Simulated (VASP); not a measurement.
# Pd (Fm-3m) in VASP: a series of runs

Pd is run at these levels: PBE; tasks: single point.

Program: VASP 6.6.1. These are calculated values, not measurements. Logs are shortened: lines on timing, memory, paths and dates and some standing lists are left out, and cuts for length are marked.

**1. The cell of the first run**

The structure is cubic, space group Fm-3m (No. 225). The conventional cell has a = 3.942 Å, b = 3.942 Å, c = 3.942 Å, α = 90.00°, β = 90.00°, γ = 90.00°. Pd (site symmetry m-3m) has 12 Pd at 2.79 Å within 3.7 Å.

**2. Single point, PBE (15.31 Å³/atom)**

INCAR

```
  PREC = Accurate
  ENCUT = 500
  EDIFF = 1E-6
  ISMEAR = 0
  SIGMA = 0.05
  LREAL = F
  LASPH = T
  NELM = 120
  ALGO = Normal
  ISIF = 2
  LWAVE = F
  LCHARG = F
  GGA = PE
  NBANDS = 11
  GGA_COMPAT = F
```

KPOINTS

```
regular mesh
0
Gamma
  18 18 18
```

POSCAR

```
Pd
1.0
    0.0000000000      1.9709678968      1.9709678968
    1.9709678968      0.0000000000      1.9709678968
    1.9709678968      1.9709678968      0.0000000000
Pd
1
Direct
    0.0000000000      0.0000000000      0.0000000000
```

Potentials or basis: VASP PAW PBE potentials, release 64 (Pd).

The run is started by

```bash
cat potpaw_PBE.64/Pd/POTCAR > POTCAR
mpirun -np 1 vasp_std > vasp.out
```

OUTCAR:

```text
PREC = Accurate
   ENCUT = 500
   EDIFF = 1E-6
   ISMEAR = 0
   LREAL = F
   LASPH = T
   NELM = 120
   ISIF = 2
   GGA = PE

 ion  position               nearest neighbor table
   1  0.000  0.000  0.000-

  LATTYP: Found a face centered cubic cell.
 ALAT       =     3.9419357936

  Lattice vectors:

 A1 = (   0.0000000000,   1.9709678968,   1.9709678968)
 A2 = (   1.9709678968,   0.0000000000,   1.9709678968)
 A3 = (   1.9709678968,   1.9709678968,   0.0000000000)

Analysis of symmetry for initial positions (statically):
=====================================================================
 Subroutine PRICEL returns:
 Original cell was already a primitive cell.

 Routine SETGRP: Setting up the symmetry group for a
 face centered cubic supercell.

 Subroutine GETGRP returns: Found 48 space group operations
 (whereof 48 operations were pure point group operations)
 out of a pool of 48 trial point group operations.

The static configuration has the point symmetry O_h .

Analysis of symmetry for dynamics (positions and initial velocities):
=====================================================================
 Subroutine PRICEL returns:
 Original cell was already a primitive cell.

 Routine SETGRP: Setting up the symmetry group for a
 face centered cubic supercell.

 Subroutine GETGRP returns: Found 48 space group operations
 (whereof 48 operations were pure point group operations)
 out of a pool of 48 trial point group operations.

The dynamic configuration has the point symmetry O_h .

 Subroutine INISYM returns: Found 48 space group operations
 (whereof 48 operations are pure point group operations),
 and found     1 'primitive' translations

----------------------------------------------------------------------------------------

                                     Primitive cell

  volume of cell :      15.3133

  direct lattice vectors                    reciprocal lattice vectors
     0.000000000  1.970967897  1.970967897    -0.253682468  0.253682468  0.253682468
     1.970967897  0.000000000  1.970967897     0.253682468 -0.253682468  0.253682468
     1.970967897  1.970967897  0.000000000     0.253682468  0.253682468 -0.253682468

  length of vectors
     2.787369531  2.787369531  2.787369531     0.439390923  0.439390923  0.439390923

  position of ions in fractional coordinates (direct lattice)
     0.000000000  0.000000000  0.000000000

  ion indices of the primitive-cell ions
   primitive index   ion index
                 1           1

[... 77 lines left out ...]
   ISIF   =      2    stress and relaxation
   ISYM   =      2    0-nonsym 1-usesym 2-fastsym
   POTIM  = 0.5000    time-step for ionic-motion
   TEBEG  =    0.0;   TEEND  =   0.0 temperature during run
   PSTRESS=    0.0 pullay stress
   NELECT =      10.0000    total number of electrons
   NUPDOWN=      -1.0000    fix difference up-down
   EMIN   =  10.00;   EMAX   =-10.00  energy-range for DOS
   EFERMI =   0.00;   METHOD = LEGACY
   ISMEAR =     0;   SIGMA  =   0.05  broadening in eV -4-tet -1-fermi 0-gaus
   EFERMI_NEDOS =   21; number of points for ismear=-14 and -15
   IALGO  =     38    algorithm
   IMIX   =      4    mixing-type and parameters
     AMIX     =   0.40;   BMIX     =  1.00
     AMIX_MAG =   1.60;   BMIX_MAG =  1.00
  volume/ion in A,a.u.               =      15.31       103.34
  Fermi-wavevector in a.u.,A,eV,Ry     =   1.420317  2.684010 27.447038  2.017300
  Thomas-Fermi vector in A             =   2.541245
   LORBIT       =      0    0 simple, 1 ext, 2 COOP (PROOUT), +10 PAW based schemes
   GGA     = PE    functional components
   LHFCALC =     F    Hartree Fock is set to
   AEXX    =    0.0000 exact exchange contribution
   IVDW    =     0    specifies the selected vdW correction
   LEPSILON=     F    determine dielectric tensor
   LRPA    =     F    only Hartree local field effects (RPA)
 non-spin polarized calculation
 Gauss-broadening in eV      SIGMA  =   0.05
  energy-cutoff  :      500.00
  volume of cell :       15.31
 maximum number of plane-waves:       397
   NGX = 11   NGY = 11   NGZ = 11

 number of electron      10.0000000 magnetization

 number of electron       9.9999995 magnetization

 Free energy of the ion-electron system (eV)
  ---------------------------------------------------
  ext. energy  EPLUGINS =         0.00000000
  ---------------------------------------------------
  free energy    TOTEN  =        -5.22109132 eV

  energy without entropy =       -5.21763868  energy(sigma->0) =       -5.21936500

 E-fermi :   9.1539     XC(G=0): -12.9520

 val. band max:        9.1521100781   @ k =   0.5000   0.1111   0.0000
 cond. band min:       9.1542949112   @ k =   0.4444   0.1667   0.0000
 fundamental gap:      0.0021848331
 Fermi energy:         9.1538779167

 k-point     1 :       0.0000    0.0000    0.0000
  band No.  band energies     occupation
      1       2.3101      2.00000
      2       6.4893      2.00000
      3       6.4893      2.00000
      4       6.4893      2.00000
      5       8.0044      2.00000
      6       8.0044      2.00000
      7      26.3303      0.00000
      8      30.8954      0.00000
      9      30.8954      0.00000
     10      30.8954      0.00000
     11      35.4849      0.00000
[... 309 lines left out ...]
 k-point    24 :      -0.2222    0.0556    0.0000
  band No.  band energies     occupation
      1       3.9817      2.00000
      2       6.2841      2.00000
      3       6.7978      2.00000
      4       6.8291      2.00000
      5       7.8961      2.00000
      6       8.3900      2.00000
      7      23.7799      0.00000
      8      27.2684      0.00000
      9      30.9225      0.00000
     10      33.3900      0.00000
     11      33.6997      0.00000

 [... further k-points ...]

------------------------ aborting loop because EDIFF is reached ----------------------------------------

  FORCE on cell =-STRESS in cart. coord.  units (eV):
  Direction    XX          YY          ZZ          XY          YZ          ZX
  --------------------------------------------------------------------------------------
  -------------------------------------------------------------------------------------
  Total       -0.0252562     -0.0252562     -0.0252562      0.0000000      0.0000000      0.0000000
  in kB       -2.6424742     -2.6424742     -2.6424742      0.0000000      0.0000000      0.0000000
  external PRESSURE =      -2.6424742 kB  Pullay stress =       0.0000000 kB

 VOLUME and BASIS-vectors are now :
 -----------------------------------------------------------------------------
  energy-cutoff  :      500.00
  volume of cell :       15.31
      direct lattice vectors                 reciprocal lattice vectors
     0.000000000  1.970967897  1.970967897    -0.253682468  0.253682468  0.253682468
     1.970967897  0.000000000  1.970967897     0.253682468 -0.253682468  0.253682468
     1.970967897  1.970967897  0.000000000     0.253682468  0.253682468 -0.253682468

 POSITION                                       TOTAL-FORCE (eV/Angst)
 -----------------------------------------------------------------------------------
      0.00000      0.00000      0.00000         0.000000      0.000000     -0.000000
 -----------------------------------------------------------------------------------
    total drift:                                0.000000      0.000000      0.000000

  FREE ENERGIE OF THE ION-ELECTRON SYSTEM (eV)
  ---------------------------------------------------
  free  energy   TOTEN  =        -5.2210913160 eV

  energy  without entropy=       -5.2176386801  energy(sigma->0) =       -5.21936500
```

OSZICAR:

```text
N       E                     dE             d eps       ncg     rms          rms(c)
DAV:   1     0.406142157750E+02    0.40614E+02   -0.50669E+03  4306   0.824E+02
DAV:   2    -0.492955741658E+01   -0.45544E+02   -0.44116E+02  4890   0.177E+02
DAV:   3    -0.548838839457E+01   -0.55883E+00   -0.55566E+00  5115   0.207E+01
DAV:   4    -0.549115820702E+01   -0.27698E-02   -0.27692E-02  5160   0.154E+00
DAV:   5    -0.549119149760E+01   -0.33291E-04   -0.33291E-04  5659   0.148E-01    0.695E+00
DAV:   6    -0.523255320843E+01    0.25864E+00   -0.11246E+00  5238   0.851E+00    0.339E+00
DAV:   7    -0.522427665122E+01    0.82766E-02   -0.10003E-02  5473   0.744E-01    0.182E+00
DAV:   8    -0.522109081155E+01    0.31858E-02   -0.97131E-04  5279   0.230E-01    0.629E-02
DAV:   9    -0.522108753310E+01    0.32784E-05   -0.28199E-05  5536   0.457E-02    0.193E-02
DAV:  10    -0.522109171514E+01   -0.41820E-05   -0.31205E-06  5224   0.163E-02    0.442E-03
DAV:  11    -0.522109131596E+01    0.39918E-06   -0.32620E-08  3438   0.184E-03
   1 F= -.52210913E+01 E0= -.52193650E+01  d E =-.345264E-02
```

stdout:

```text
POSCAR found type information on POSCAR Pd
 POSCAR found :  1 types and       1 ions
 scaLAPACK will be used
 LDA part: xc-table for (Slater+PW92), standard interpolation
 POSCAR, INCAR and KPOINTS ok, starting setup
 FFT: planning ... GRIDC
 FFT: planning ... GRID_SOFT
 FFT: planning ... GRID
 WAVECAR not read
 entering main loop
```

It took 20 s on 1 thread of Intel Xeon (Emerald Rapids), shared host; peak memory 0.15 GiB.

Results:

```yaml
Free_energy: -5.2211 eV
Pressure: -0.3 GPa
Band_gap_on_the_k_mesh: zero (bands 5 and 6 overlap by 1.48 eV)
```

**3. Single point, PBE (15.45 Å³/atom)**

This run uses another cell than the first one, of 15.45 Å³/atom.

INCAR

```
SYSTEM = Pd
  PREC = Accurate
  ENCUT = 500
  EDIFF = 1E-6
  ISMEAR = 0
  SIGMA = 0.05
  LREAL = .FALSE.
  LASPH = .TRUE.
  NELM = 120
  ALGO = Normal
  ISIF = 2
  LWAVE = .FALSE.
  LCHARG = .FALSE.
  GGA = PE
  NBANDS = 11
  GGA_COMPAT = .FALSE.
```

KPOINTS

```
regular mesh
0
G
  18 18 18
  0 0 0
```

POSCAR

```
Pd
1.0
    0.0000000000      1.9767249278      1.9767249278
    1.9767249278      0.0000000000      1.9767249278
    1.9767249278      1.9767249278      0.0000000000
Pd
1
Direct
    0.0000000000      0.0000000000      0.0000000000
```

Potentials or basis: VASP PAW PBE potentials, release 64 (Pd).

The run is started by

```bash
cat potpaw_PBE.64/Pd/POTCAR > POTCAR
mpirun -np 1 vasp_std > vasp.out
```

Run time: 22 s. Hardware: 1 thread of Intel Xeon 8481C, shared host; peak memory 0.15 GiB.

The run converged. Its results:

- Free energy: -5.2203 eV
- Pressure: -1.7 GPa
- Band gap on the k mesh: zero (bands 5 and 6 overlap by 1.46 eV)

Levels at points of the mesh, in eV from the Fermi level:
```
           k point  band 3  band 4  band 5  band 6  band 7  band 8
(0.00, 0.00, 0.00)   -2.63   -2.63   -1.13   -1.13   17.17   21.68
(0.50, 0.00, 0.00)   -2.67   -0.02   -0.02    1.13    6.97   16.52
(0.50, 0.50, 0.00)   -0.05    0.27    0.27    3.36   10.31   12.97
```
